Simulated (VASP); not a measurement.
# P in VASP: a series of runs

Runs on P. Level: PBE+D3(BJ). Tasks: single point.

Everything below comes from runs of VASP 6.6.1. Logs are shortened: lines on timing, memory, paths and dates and some standing lists are left out, and cuts for length are marked.

## Step 1: The cell of the first run

The cell holds a slab with vacuum, 4 atoms: a = 3.428 Å, b = 4.617 Å, c = 30.337 Å, α = 90.00°, β = 90.00°, γ = 90.00°.

## Step 2: Single point, PBE+D3(BJ) (biaxial strain +0.040, then relaxed in part)

INCAR reads:

```
PREC = Accurate ; ENCUT = 520
EDIFF = 1E-6 ; ISMEAR = 0
SIGMA = 0.02 ; LREAL = F
LASPH = T ; NELM = 60
ALGO = Normal ; ISIF = 2
LWAVE = F ; LCHARG = F
LDIPOL = T ; IDIPOL = 3
DIPOL = 0.5 0.5 0.500 ; GGA = PE
IVDW = 12 ; NBANDS = 18
```

KPOINTS reads:

```
Automatic mesh
0
Gamma
  10 8 1
```

POSCAR reads:

```
P
1.0
    3.4280343992      0.0000000000      0.0000000000
    0.0000000000      4.6167216183      0.0000000000
    0.0000000000      0.0000000000     30.3367099941
P
4
Direct
    0.5000000000      0.9096705583      0.4655607346
    0.0000000000      0.5903294417      0.4655607346
    0.5000000000      0.0903294417      0.5344392654
    0.0000000000      0.4096705583      0.5344392654
```

Potentials or basis: VASP PAW PBE potentials, release 64 (P).

Command:

```
> cat potpaw_PBE.64/P/POTCAR > POTCAR
> mpirun -np 1 vasp_std > vasp.out
```

OUTCAR:

```text
PREC = Accurate
   ENCUT = 520
   EDIFF = 1E-6
   ISMEAR = 0
   LREAL = F
   LASPH = T
   NELM = 60
   ISIF = 2
   GGA = PE
   IVDW = 12
 IVDW          = 12

 ion  position               nearest neighbor table
   1  0.500  0.910  0.466-   3 2.25   2 2.26   2 2.26
   2  0.000  0.590  0.466-   4 2.25   1 2.26   1 2.26
   3  0.500  0.090  0.534-   1 2.25   4 2.26   4 2.26
   4  0.000  0.410  0.534-   2 2.25   3 2.26   3 2.26

  LATTYP: Found a simple orthorhombic cell.
 ALAT       =     3.4280343992
 B/A-ratio  =     1.3467547523
 C/A-ratio  =     8.8495932250

  Lattice vectors:

 A1 = (   3.4280343992,   0.0000000000,   0.0000000000)
 A2 = (   0.0000000000,   4.6167216183,   0.0000000000)
 A3 = (   0.0000000000,   0.0000000000,  30.3367099941)

Analysis of symmetry for initial positions (statically):
=====================================================================
 Subroutine PRICEL returns:
 Original cell was already a primitive cell.

 Routine SETGRP: Setting up the symmetry group for a
 simple orthorhombic supercell.

 Subroutine GETGRP returns: Found  8 space group operations
 (whereof  4 operations were pure point group operations)
 out of a pool of  8 trial point group operations.

The static configuration has the point symmetry C_2h.
 The point group associated with its full space group is D_2h.

Analysis of symmetry for dynamics (positions and initial velocities):
=====================================================================
 Subroutine PRICEL returns:
 Original cell was already a primitive cell.

 Routine SETGRP: Setting up the symmetry group for a
 simple orthorhombic supercell.

 Subroutine GETGRP returns: Found  8 space group operations
 (whereof  4 operations were pure point group operations)
 out of a pool of  8 trial point group operations.

The dynamic configuration has the point symmetry C_2h.
 The point group associated with its full space group is D_2h.

 Subroutine INISYM returns: Found  8 space group operations
 (whereof  4 operations are pure point group operations),
 and found     1 'primitive' translations

----------------------------------------------------------------------------------------

                                     Primitive cell

  volume of cell :     480.1173

  direct lattice vectors                    reciprocal lattice vectors
     3.428034399  0.000000000  0.000000000     0.291712359  0.000000000  0.000000000
     0.000000000  4.616721618  0.000000000     0.000000000  0.216603920  0.000000000
     0.000000000  0.000000000 30.336709994     0.000000000  0.000000000  0.032963364

  length of vectors
     3.428034399  4.616721618 30.336709994     0.291712359  0.216603920  0.032963364

  position of ions in fractional coordinates (direct lattice)
     0.500000000  0.909670558  0.465560735
     0.000000000  0.590329442  0.465560735
     0.500000000  0.090329442  0.534439265
     0.000000000  0.409670558  0.534439265

  ion indices of the primitive-cell ions
   primitive index   ion index
                 1           1
                 2           2
                 3           3
                 4           4

----------------------------------------------------------------------------------------

 KPOINTS: Automatic mesh

Automatic generation of k-mesh.
 Grid dimensions read from file:
 generate k-points for:   10    8    1

 Generating k-lattice:

  Cartesian coordinates                     Fractional coordinates (reciprocal lattice)
     0.029171236  0.000000000  0.000000000     0.100000000  0.000000000  0.000000000
     0.000000000  0.027075490  0.000000000     0.000000000  0.125000000  0.000000000
     0.000000000  0.000000000  0.032963364     0.000000000  0.000000000  1.000000000

  Length of vectors
     0.029171236  0.027075490  0.032963364

  Shift w.r.t. Gamma in fractional coordinates (k-lattice)
     0.000000000  0.000000000  0.000000000

 Subroutine IBZKPT returns following result:
 ===========================================

 Found     30 irreducible k-points:

 Following reciprocal coordinates:
            Coordinates               Weight
  0.000000  0.000000  0.000000      1.000000
  0.100000  0.000000  0.000000      2.000000
  0.200000  0.000000  0.000000      2.000000
  0.300000  0.000000  0.000000      2.000000
  0.400000  0.000000  0.000000      2.000000
  0.500000  0.000000  0.000000      1.000000
[... 16 lines left out ...]
  0.400000  0.375000  0.000000      4.000000
  0.500000  0.375000  0.000000      2.000000
 [... further k-points ...]
   k-points           NKPTS =     30   k-points in BZ     NKDIM =     30   number of bands    NBANDS=     18
   number of dos      NEDOS =    301   number of ions     NIONS =      4
   total plane-waves  NPLWV = 241920
   dimension x,y,z NGX =    28 NGY =   36 NGZ =  240
   dimension x,y,z NGXF=    56 NGYF=   72 NGZF=  480
   ions per type =               4
   NGX,Y,Z   is equivalent  to a cutoff of  13.58, 12.96, 13.15 a.u.
   NGXF,Y,Z  is equivalent  to a cutoff of  27.16, 25.93, 26.30 a.u.
 SYSTEM =  unknown system
   PREC   = accura    normal or accurate (medium, high low for compatibility)
   ISTART =      0    job   : 0-new  1-cont  2-samecut
   ICHARG =      2    charge: 1-file 2-atom 10-const
   ISPIN  =      1    spin polarized calculation?
   LNONCOLLINEAR =      F non collinear calculations
   LSORBIT =      F    spin-orbit coupling
   LASPH  =      T    aspherical Exc in radial PAW
   ENCUT  =  520.0 eV  38.22 Ry    6.18 a.u.   6.37  8.58 56.41*2*pi/ulx,y,z
   NELM   =     60;   NELMIN=  2; NELMDL= -5     # of ELM steps
   EDIFF  = 0.1E-05   stopping-criterion for ELM
   LREAL  =      F    real-space projection
   EDIFFG = 0.1E-04   stopping-criterion for IOM
   NSW    =      0    number of steps for IOM
   IBRION =     -1    ionic relax: 0-MD 1-quasi-New 2-CG
   NFREE  =      0    steps in history (QN), initial steepest desc. (CG)
   ISIF   =      2    stress and relaxation
   ISYM   =      2    0-nonsym 1-usesym 2-fastsym
   POTIM  = 0.5000    time-step for ionic-motion
   TEBEG  =    0.0;   TEEND  =   0.0 temperature during run
   PSTRESS=    0.0 pullay stress
   NELECT =      20.0000    total number of electrons
   NUPDOWN=      -1.0000    fix difference up-down
   EMIN   =  10.00;   EMAX   =-10.00  energy-range for DOS
   EFERMI =   0.00;   METHOD = LEGACY
   ISMEAR =     0;   SIGMA  =   0.02  broadening in eV -4-tet -1-fermi 0-gaus
   EFERMI_NEDOS =   21; number of points for ismear=-14 and -15
   IALGO  =     38    algorithm
   IMIX   =      4    mixing-type and parameters
     AMIX     =   0.40;   BMIX     =  1.00
     AMIX_MAG =   1.60;   BMIX_MAG =  1.00
  volume/ion in A,a.u.               =     120.03       810.00
  Fermi-wavevector in a.u.,A,eV,Ry     =   0.567504  1.072427  4.381906  0.322061
  Thomas-Fermi vector in A             =   1.606343
   LORBIT       =      0    0 simple, 1 ext, 2 COOP (PROOUT), +10 PAW based schemes
   GGA     = PE    functional components
   LHFCALC =     F    Hartree Fock is set to
   AEXX    =    0.0000 exact exchange contribution
   IVDW    =    12    specifies the selected vdW correction
   LEPSILON=     F    determine dielectric tensor
   LRPA    =     F    only Hartree local field effects (RPA)
 non-spin polarized calculation
 Gauss-broadening in eV      SIGMA  =   0.02
  energy-cutoff  :      520.00
  volume of cell :      480.12
 maximum number of plane-waves:     13017
 NGX is ok and might be reduce to    28

 dipolmoment           0.000000      0.000000     -0.000000 electrons x Angstroem

 number of electron      20.0000000 magnetization

 dipolmoment           0.000000      0.000000      0.000000 electrons x Angstroem

 Free energy of the ion-electron system (eV)
  ---------------------------------------------------
  ext. energy  EPLUGINS =         0.00000000
  ---------------------------------------------------
  free energy    TOTEN  =       -21.40442687 eV

  energy without entropy =      -21.40442687  energy(sigma->0) =      -21.40442687

 E-fermi :  -3.1537     XC(G=0):  -1.9930

 val. band max:       -3.2941314864   @ k =   0.0000   0.0000   0.0000
 cond. band min:      -2.1354245858   @ k =   0.0000   0.0000   0.0000
 fundamental gap:      1.1587069006
 Fermi energy:        -3.1536548423

 k-point     1 :       0.0000    0.0000    0.0000
  band No.  band energies     occupation
      1     -18.0018      2.00000
      2     -15.4523      2.00000
      3     -12.5030      2.00000
      4      -8.7418      2.00000
      5      -7.9481      2.00000
      6      -7.5734      2.00000
[... 10 lines left out ...]
     17       1.8287      0.00000
     18       2.0450      0.00000

 k-point     2 :       0.1000    0.0000    0.0000
  band No.  band energies     occupation
      1     -17.8935      2.00000
      2     -15.3380      2.00000
      3     -12.5845      2.00000
      4      -8.6628      2.00000
      5      -8.1435      2.00000
      6      -7.4905      2.00000
[... 10 lines left out ...]
     17       1.8643      0.00000
     18       1.9560      0.00000

 k-point     3 :       0.2000    0.0000    0.0000
  band No.  band energies     occupation
      1     -17.5711      2.00000
      2     -14.9958      2.00000
      3     -12.9053      2.00000
      4      -8.9417      2.00000
      5      -8.4421      2.00000
      6      -8.2535      2.00000
[... 10 lines left out ...]
     17       1.8303      0.00000
     18       1.9438      0.00000

 k-point     4 :       0.3000    0.0000    0.0000
  band No.  band energies     occupation
      1     -17.0426      2.00000
      2     -14.4294      2.00000
      3     -13.5715      2.00000
      4     -10.1930      2.00000
      5      -8.5914      2.00000
      6      -8.1473      2.00000
[... 375 lines left out ...]
      4     -11.2985      2.00000
      5      -8.9998      2.00000
      6      -8.4357      2.00000
[... 10 lines left out ...]
     17       3.1001      0.00000
     18       3.1658      0.00000

 k-point    23 :       0.4000    0.3750    0.0000
  band No.  band energies     occupation
      1     -15.7968      2.00000
      2     -15.0907      2.00000
      3     -12.9936      2.00000
      4     -12.1644      2.00000
      5      -8.8382      2.00000
      6      -8.2297      2.00000
[... 10 lines left out ...]
     17       2.9781      0.00000
     18       3.4822      0.00000

 k-point    24 :       0.5000    0.3750    0.0000
  band No.  band energies     occupation
      1     -15.1819      2.00000
      2     -15.1819      2.00000
      3     -12.9361      2.00000
      4     -12.9361      2.00000
      5      -8.2564      2.00000
      6      -8.2564      2.00000
[... 10 lines left out ...]
     17       2.9962      0.00000
     18       2.9962      0.00000

 [... further k-points ...]

------------------------ aborting loop because EDIFF is reached ----------------------------------------

 vacuum level on the upper side and lower side of the slab       (xc-potential included)        -0.006        -0.006

 Edisp (eV)   -0.91317

 E8    (eV) :    -0.3710

  FORCE on cell =-STRESS in cart. coord.  units (eV):
  Direction    XX          YY          ZZ          XY          YZ          ZX
  --------------------------------------------------------------------------------------
  -------------------------------------------------------------------------------------
  Total      -4.40102    -1.66033    -0.16803     0.00000    -0.00000     0.00000
  in kB     -14.68646    -5.54060    -0.56072     0.00000    -0.00000     0.00000
  external pressure =       -6.93 kB  Pullay stress =        0.00 kB

 VOLUME and BASIS-vectors are now :
 -----------------------------------------------------------------------------
  energy-cutoff  :      520.00
  volume of cell :      480.12
      direct lattice vectors                 reciprocal lattice vectors
     3.428034399  0.000000000  0.000000000     0.291712359  0.000000000  0.000000000
     0.000000000  4.616721618  0.000000000     0.000000000  0.216603920  0.000000000
     0.000000000  0.000000000 30.336709994     0.000000000  0.000000000  0.032963364

 POSITION                                       TOTAL-FORCE (eV/Angst)
 -----------------------------------------------------------------------------------
      1.71402      4.19970     14.12358         0.000000     -0.018456      0.036612
      0.00000      2.72539     14.12358         0.000000      0.018456      0.036612
      1.71402      0.41703     16.21313        -0.000000      0.018456     -0.036612
      0.00000      1.89133     16.21313         0.000000     -0.018456     -0.036612
 -----------------------------------------------------------------------------------
    total drift:                               -0.000000      0.000000     -0.000000

  FREE ENERGIE OF THE ION-ELECTRON SYSTEM (eV)
  ---------------------------------------------------
  free  energy   TOTEN  =       -22.3175952257 eV

  energy  without entropy=      -22.3175952257  energy(sigma->0) =      -22.31759523

 vacuum level on the upper side and lower side of the slab         1.761         1.761
```

Wall time 4.3 min (1 thread of AMD EPYC 9R45 (Zen 5), shared host); peak memory 0.6 GiB.

What came out:

```yaml
Free_energy: -22.3176 eV
Largest_force: 0.041 eV/Å
Band_gap_on_the_k_mesh: 1.16 eV
Dispersion_energy_per_atom: -0.228 eV
```

Forces in eV/Å, atoms in the order of the input:
```
P    0.000 -0.018  0.037
P    0.000  0.018  0.037
P    0.000  0.018 -0.037
P    0.000 -0.018 -0.037
```

Caveat: the cell differs from its parent crystal (biaxial strain +0.040, then relaxed in part).

(Continued in part 2 of 2.)
